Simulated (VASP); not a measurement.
# K (P-1) in VASP: notebook

Runs on K. Level: PBEsol. Tasks: single point.

All numbers are computed with VASP 6.6.1; they aren't measurements. Logs are shortened: lines on timing, memory, paths and dates and some standing lists are left out, and cuts for length are marked.

## Step 1: The cell of the first run

The typed cell holds 2 atoms: a = 4.414 Å, b = 4.419 Å, c = 8.576 Å, α = 104.77°, β = 104.49°, γ = 90.02°.

## Step 2: Single point, PBEsol

Input file INCAR:

```
SYSTEM = K
PREC = Accurate ; ENCUT = 520
EDIFF = 1E-6 ; ISMEAR = 0
SIGMA = 0.1 ; LREAL = .False.
LASPH = .True. ; NELM = 80
ALGO = Fast ; ISIF = 2
LWAVE = .False. ; LCHARG = .False.
GGA = PS ; NBANDS = 16
```

Input file KPOINTS:

```
regular mesh
0
Gamma
  10 10 6
  0 0 0
```

Input file POSCAR:

```
K
1.0
    4.4144247520      0.0000000000      0.0000000000
   -0.0015065291      4.4190526552      0.0000000000
   -2.1457294154     -2.1873041691      8.0101231435
K
2
Direct
    0.3688105000      0.6209596000      0.7506401400
    0.6821587684      0.3790404000      0.2493598600
```

Potentials or basis: VASP PAW PBE potentials, release 64 (K_sv).

Started as:

```sh
$ cat potpaw_PBE.64/K_sv/POTCAR > POTCAR
$ mpirun -np 1 vasp_std > vasp.out
```

OUTCAR:

```text
SYSTEM = K
   PREC = Accurate
   ENCUT = 520
   EDIFF = 1E-6
   ISMEAR = 0
   LREAL = .False.
   LASPH = .True.
   NELM = 80
   ISIF = 2
   GGA = PS

 ion  position               nearest neighbor table
   1  0.369  0.621  0.751-
   2  0.682  0.379  0.249-

  LATTYP: Found a triclinic cell.
 ALAT       =    10.5923635311
 B/A-ratio  =     0.4167554049
 C/A-ratio  =     0.4171923385
 COS(alpha) =     0.0003409167
 COS(beta)  =     0.2109052743
 COS(gamma) =     0.6194708742

  Lattice vectors:

 A1 = (   6.5616606965,  -2.2317484861,  -8.0101231435)
 A2 = (   4.4144247520,   0.0000000000,   0.0000000000)
 A3 = (   0.0015065291,  -4.4190526552,   0.0000000000)

Analysis of symmetry for initial positions (statically):
=====================================================================
 Subroutine PRICEL returns:
 Original cell was already a primitive cell.

 Routine SETGRP: Setting up the symmetry group for a
 triclinic supercell.

 Subroutine GETGRP returns: Found  2 space group operations
 (whereof  1 operations were pure point group operations)
 out of a pool of  2 trial point group operations.

The static configuration has the point symmetry C_1 .
 The point group associated with its full space group is S_2 .

Analysis of symmetry for dynamics (positions and initial velocities):
=====================================================================
 Subroutine PRICEL returns:
 Original cell was already a primitive cell.

 Routine SETGRP: Setting up the symmetry group for a
 triclinic supercell.

 Subroutine GETGRP returns: Found  2 space group operations
 (whereof  1 operations were pure point group operations)
 out of a pool of  2 trial point group operations.

The dynamic configuration has the point symmetry C_1 .
 The point group associated with its full space group is S_2 .

 Subroutine INISYM returns: Found  2 space group operations
 (whereof  1 operations are pure point group operations),
 and found     1 'primitive' translations

----------------------------------------------------------------------------------------

                                     Primitive cell

  volume of cell :     156.2581

[... 83 lines left out ...]
   LNONCOLLINEAR =      F non collinear calculations
   LSORBIT =      F    spin-orbit coupling
   LASPH  =      T    aspherical Exc in radial PAW
   ENCUT  =  520.0 eV  38.22 Ry    6.18 a.u.   8.21  8.22 15.95*2*pi/ulx,y,z
   NELM   =     80;   NELMIN=  2; NELMDL= -5     # of ELM steps
   EDIFF  = 0.1E-05   stopping-criterion for ELM
   LREAL  =      F    real-space projection
   EDIFFG = 0.1E-04   stopping-criterion for IOM
   NSW    =      0    number of steps for IOM
   IBRION =     -1    ionic relax: 0-MD 1-quasi-New 2-CG
   NFREE  =      0    steps in history (QN), initial steepest desc. (CG)
   ISIF   =      2    stress and relaxation
   ISYM   =      2    0-nonsym 1-usesym 2-fastsym
   POTIM  = 0.5000    time-step for ionic-motion
   TEBEG  =    0.0;   TEEND  =   0.0 temperature during run
   PSTRESS=    0.0 pullay stress
   NELECT =      18.0000    total number of electrons
   NUPDOWN=      -1.0000    fix difference up-down
   EMIN   =  10.00;   EMAX   =-10.00  energy-range for DOS
   EFERMI =   0.00;   METHOD = LEGACY
   ISMEAR =     0;   SIGMA  =   0.10  broadening in eV -4-tet -1-fermi 0-gaus
   EFERMI_NEDOS =   21; number of points for ismear=-14 and -15
   IALGO  =     68    algorithm
   IMIX   =      4    mixing-type and parameters
     AMIX     =   0.40;   BMIX     =  1.00
     AMIX_MAG =   1.60;   BMIX_MAG =  1.00
  volume/ion in A,a.u.               =      78.13       527.24
  Fermi-wavevector in a.u.,A,eV,Ry     =   0.796559  1.505279  8.632990  0.634507
  Thomas-Fermi vector in A             =   1.903106
   LORBIT       =      0    0 simple, 1 ext, 2 COOP (PROOUT), +10 PAW based schemes
   GGA     = PS    functional components
   LHFCALC =     F    Hartree Fock is set to
   AEXX    =    0.0000 exact exchange contribution
   IVDW    =     0    specifies the selected vdW correction
   LEPSILON=     F    determine dielectric tensor
   LRPA    =     F    only Hartree local field effects (RPA)
 non-spin polarized calculation
 RMM-DIIS sequential band-by-band and
 Gauss-broadening in eV      SIGMA  =   0.10
  energy-cutoff  :      520.00
  volume of cell :      156.26
 maximum number of plane-waves:      4232
 NGX is ok and might be reduce to    36
   NGX = 17   NGY = 17   NGZ = 31

 number of electron      17.9999999 magnetization

 Free energy of the ion-electron system (eV)
  ---------------------------------------------------
  ext. energy  EPLUGINS =         0.00000000
  ---------------------------------------------------
  free energy    TOTEN  =        -2.13737208 eV

  energy without entropy =       -2.12856691  energy(sigma->0) =       -2.13296950

 E-fermi :  -0.2660     XC(G=0):  -5.5439

 val. band max:       -0.2661832928   @ k =   0.1000   0.5000   0.1667
 cond. band min:      -0.2643513828   @ k =  -0.1000   0.5000   0.3333
 fundamental gap:      0.0018319100
 Fermi energy:        -0.2659605635

 k-point     1 :       0.0000    0.0000    0.0000
  band No.  band energies     occupation
      1     -32.3986      2.00000
      2     -32.3948      2.00000
      3     -15.9753      2.00000
      4     -15.9090      2.00000
      5     -15.9080      2.00000
      6     -15.9055      2.00000
[... 433 lines left out ...]
      3     -15.9631      2.00000
      4     -15.9485      2.00000
      5     -15.9432      2.00000
      6     -15.9293      2.00000
[... 8 lines left out ...]
     15       3.1377      0.00000
     16       3.9518      0.00000

 [... further k-points ...]

------------------------ aborting loop because EDIFF is reached ----------------------------------------

  FORCE on cell =-STRESS in cart. coord.  units (eV):
  Direction    XX          YY          ZZ          XY          YZ          ZX
  --------------------------------------------------------------------------------------
  -------------------------------------------------------------------------------------
  Total       -0.1636588     -0.1668865     -0.1514840     -0.0064921     -0.0027653      0.1193282
  in kB       -1.6780604     -1.7111546     -1.5532264     -0.0665666     -0.0283542      1.2235201
  external PRESSURE =      -1.6474804 kB  Pullay stress =       0.0000000 kB

 VOLUME and BASIS-vectors are now :
 -----------------------------------------------------------------------------
  energy-cutoff  :      520.00
  volume of cell :      156.26
      direct lattice vectors                 reciprocal lattice vectors
     4.414424752  0.000000000  0.000000000     0.226530082  0.000077228  0.060703334
    -0.001506529  4.419052655  0.000000000     0.000000000  0.226292846  0.061793218
    -2.145729415 -2.187304169  8.010123143     0.000000000  0.000000000  0.124842026

 POSITION                                       TOTAL-FORCE (eV/Angst)
 -----------------------------------------------------------------------------------
      0.01648      1.10217      6.01272         0.000710      0.001493      0.002419
      2.47571      1.12957      1.99740        -0.000710     -0.001493     -0.002419
 -----------------------------------------------------------------------------------
    total drift:                                0.000001     -0.000001     -0.000001

  FREE ENERGIE OF THE ION-ELECTRON SYSTEM (eV)
  ---------------------------------------------------
  free  energy   TOTEN  =        -2.1373720817 eV

  energy  without entropy=       -2.1285669091  energy(sigma->0) =       -2.13296950
```

stdout:

```text
POSCAR found type information on POSCAR K
 POSCAR found :  1 types and       2 ions
 scaLAPACK will be used
 -----------------------------------------------------------------------------
|                                                                             |
|                                                                             |
|     You enforced a specific xc type in the INCAR file but a different       |
|     I HOPE YOU KNOW WHAT YOU ARE DOING!                                     |
|                                                                             |
 -----------------------------------------------------------------------------

 LDA part: xc-table for (Slater+PW92), standard interpolation
 POSCAR, INCAR and KPOINTS ok, starting setup
 FFT: planning ... GRIDC
 FFT: planning ... GRID_SOFT
 FFT: planning ... GRID
 WAVECAR not read
 entering main loop
WARNING in EDDRMM: call to ZHEGV failed, returncode =   6  3     16
WARNING in EDDRMM: call to ZHEGV failed, returncode =   8  4     11
WARNING in EDDRMM: call to ZHEGV failed, returncode =   8  4     12
WARNING in EDDRMM: call to ZHEGV failed, returncode =   8  4     13
WARNING in EDDRMM: call to ZHEGV failed, returncode =   8  4     12
```

It took 12 min on 1 thread of Intel Xeon 8259CL, shared host; peak memory 0.71 GiB.

Results:

- Free energy: -2.1374 eV
- Pressure: -0.2 GPa
- Band gap on the k mesh: zero (bands 9 and 10 overlap by 2.74 eV)

Forces in eV/Å, atoms in the order of the input:
```
K    0.001  0.001  0.002
K   -0.001 -0.001 -0.002
```

Stress tensor (GPa, compression positive):
```
-0.17 -0.01  0.12
-0.01 -0.17  0.00
 0.12  0.00 -0.16
```

Caveat: the PAW data sets were made with another functional, which shifts forces and pressure a little.

## Step 3: Single point, PBEsol

Input file INCAR:

```
PREC = Accurate ; ENCUT = 520
EDIFF = 1E-7 ; ISMEAR = 0
SIGMA = 0.1 ; LREAL = False
LASPH = True ; NELM = 60
ALGO = Fast ; ISIF = 2
LWAVE = False ; LCHARG = True
GGA = PS ; LELF = True
LVHAR = True ; NBANDS = 16
```

Input file KPOINTS:

```
regular mesh
0
Gamma
  10 10 6
```

POSCAR is that of step 2.

Potentials or basis: VASP PAW PBE potentials, release 64 (K_sv).

Started as:

```sh
$ cat potpaw_PBE.64/K_sv/POTCAR > POTCAR
$ mpirun -np 1 vasp_std > vasp.out
```

It took 16 min on 1 thread of Intel Xeon 8259CL, shared host; peak memory 0.72 GiB.

The run converged. Its results:

```yaml
Free_energy: -2.1374 eV
Pressure: -0.2 GPa
Band_gap_on_the_k_mesh: zero (bands 9 and 10 overlap by 2.74 eV)
```

Forces on the atoms (eV/Å):
```
K    0.001  0.001  0.002
K   -0.001 -0.001 -0.002
```

Stress tensor (GPa, compression positive):
```
-0.17 -0.01  0.12
-0.01 -0.17  0.00
 0.12  0.00 -0.15
```

Levels at points of the mesh, in eV from the Fermi level:
| k point | band 5 | band 6 | band 7 | band 8 | band 9 | band 10 | band 11 | band 12 | band 13 | band 14 |
| --- | --- | --- | --- | --- | --- | --- | --- | --- | --- | --- |
| (0.00, 0.00, 0.00) | -15.64 | -15.64 | -15.64 | -15.64 | -2.09 | 0.23 | 0.41 | 3.12 | 3.13 | 3.62 |
| (0.50, 0.00, 0.00) | -15.68 | -15.65 | -15.64 | -15.63 | 0.00 | 0.14 | 1.01 | 1.19 | 2.49 | 3.26 |
| (0.00, 0.50, 0.00) | -15.68 | -15.65 | -15.64 | -15.63 | -0.02 | 0.16 | 0.97 | 1.22 | 2.47 | 3.39 |
| (0.50, 0.50, 0.00) | -15.70 | -15.70 | -15.66 | -15.65 | 1.31 | 1.36 | 1.94 | 1.96 | 2.47 | 2.50 |
| (0.00, 0.00, 0.50) | -15.65 | -15.65 | -15.64 | -15.64 | -1.44 | -1.43 | 2.39 | 2.41 | 3.23 | 3.27 |
| (0.50, 0.00, 0.50) | -15.68 | -15.64 | -15.64 | -15.63 | -0.02 | 0.19 | 0.93 | 1.21 | 2.48 | 3.56 |
| (0.00, 0.50, 0.50) | -15.68 | -15.65 | -15.64 | -15.63 | -0.01 | 0.16 | 0.96 | 1.19 | 2.49 | 3.38 |
| (0.50, 0.50, 0.50) | -15.70 | -15.70 | -15.66 | -15.65 | 1.29 | 1.37 | 1.94 | 1.96 | 2.49 | 2.49 |

Caveat: the PAW data sets were made with another functional, which shifts forces and pressure a little.
